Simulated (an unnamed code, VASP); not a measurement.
**One calculation of HfC, two programs**

The input POSCAR:

```
HfC
1.0
    0.0000000000      2.3250000000      2.3250000000
    2.3250000000      0.0000000000      2.3250000000
    2.3250000000      2.3250000000      0.0000000000
Hf C
1 1
Direct
    0.5000000000      0.5000000000      0.5000000000
    0.0000000000      0.0000000000      0.0000000000
```

Contents of INCAR.step1:

```
SYSTEM = HfC
  PREC = Accurate
  ENCUT = 520
  ISMEAR = -1
  SIGMA = 0.05
  LREAL = .FALSE.
  LASPH = .TRUE.
  NELM = 80
  NBANDS = 14
  GGA = PE
  ALGO = Normal
  EDIFF = 1E-4
  LWAVE = .TRUE.
  LCHARG = .FALSE.
```

The input INCAR.step2:

```
SYSTEM = HfC
  PREC = Accurate
  ENCUT = 520
  EDIFF = 1E-7
  ISMEAR = -1
  SIGMA = 0.05
  LREAL = .FALSE.
  LASPH = .TRUE.
  NELM = 80
  ALGO = Normal
  ISIF = 2
  LWAVE = .FALSE.
  LCHARG = .FALSE.
  METAGGA = R2SCAN
  LMIXTAU = .TRUE.
  NBANDS = 14
  ISTART = 1
```

The input KPOINTS:

```
regular mesh
0
G
  6 6 6
  0 0 0
```

The input input.yaml:

```yaml
crystal:
  lattice:
    - [0.0, 2.325, 2.325]
    - [2.325, 0.0, 2.325]
    - [2.325, 2.325, 0.0]
  atoms:
    - { symbol: Hf, position: [0.5, 0.5, 0.5] }
    - { symbol: C, position: [0.0, 0.0, 0.0] }
hamiltonian:
  xc: r2scan
  pseudopotentials: { kind: paw }
kpoints:
  mp_grid: { grid: [6, 6, 6] }
scf:
  occupations: { method: fermi_dirac, width: 0.05 }
  n_extra_bands: 6
output:
  forces: true
  stress: true
  eigenvalues: true
  dos: { projected: true, de: 0.05, nscf_kmesh: { grid: [9, 9, 9] } }
```

Alike in both runs: functional r2SCAN; k mesh 6 × 6 × 6; occupations fermi-dirac, width 0.05 eV; no spin polarisation.

```csv
,VASP,unnamed code
version,VASP 6.6.1,unnamed code
potentials or method,"VASP PAW PBE potentials, release 64 (Hf_pv, C)",unnamed-code PAW
plane-wave cutoff (eV),520,500
valence electrons in the cell,14,30
task,single point,projected density of states
```

```tsv
	VASP	unnamed code	unnamed code less VASP
gap on the k mesh at the Fermi level (eV)	none	none	-
pressure (GPa)	-2.5	-1.4	+1.09
```

VASP's potentials were made for PBE, not for r2SCAN. A gap of «none» marks a metal or a gap that the smearing closes. VASP's potentials hold 14 valence electrons a cell and the unnamed code's 30, so a difference there can come from the potentials and not from the codes.

The k mesh is coarse, so the values compare programs but aren't converged. Spin-orbit coupling is off throughout.

Run times:

|  | VASP | unnamed code |
| --- | --- | --- |
| wall time | not given | 2.1 s |
| run on | 1 core | 2 threads |
| processor | Intel Xeon Platinum 8375C (Ice Lake) | Arm Neoverse V1 |
| launch command | `mpirun -np 1 vasp_std > vasp.out` | `dft run input.yaml --threads 2 --pin off --max-ram 5632MiB --backend cpu --events-out ev --progress --plain --runs-dir out` |

Each time is that of a single run on a host shared with other jobs, which can slow it. A time includes anything else that the run computed. The unnamed code was a development build.
